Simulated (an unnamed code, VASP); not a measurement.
**Two plane-wave programs on C**

```
C
1.0
     0.00000    1.76580    1.76580
     1.76580    0.00000    1.76580
     1.76580    1.76580    0.00000
C
2
Direct
  0.00000 0.00000 0.00000
  0.25000 0.25000 0.25000
```

Alike in both runs: task relaxation of cell and atoms; functional LDA; k mesh 12 × 12 × 12; occupations gaussian, width 0.02 eV; no spin polarisation.

```csv
,VASP,unnamed code
version,VASP 6.6.1,unnamed code
potentials or method,"VASP PAW LDA potentials, release 64 (C), cutoff 600 eV","scalar-relativistic, plane waves, PAW"
valence electrons in the cell,8,8
```

The unnamed code gave:

```
gap on the k mesh at the Fermi level, each at its own relaxed structure (eV) : 4.20
relaxed volume (Å³/atom)                                                     : 5.51
relaxed cell length with the largest relative difference (Å)                 : 2.497
```

**Question.** What did VASP give for the same quantities?

**Answer.** gap on the k mesh at the Fermi level, each at its own relaxed structure (eV): 4.19; relaxed volume (Å³/atom): 5.52; relaxed cell length with the largest relative difference (Å): 2.499.

LDA's correlation is that of Perdew and Zunger in VASP and of Perdew and Wang (1992) in the unnamed code.

Run times:

- unnamed code: 0.84 s of wall time on 4 threads of an Arm Neoverse V2, started by `dft run input.yaml --threads 4 --pin off --max-ram 12288MiB --backend cpu --events-out ev --progress --plain --runs-dir out`.

Each run was timed once on a host shared with other jobs, which can slow it. The unnamed code's time covers its whole relaxation, of 4 steps. The unnamed code was a development build. These times show the scale of the cost.
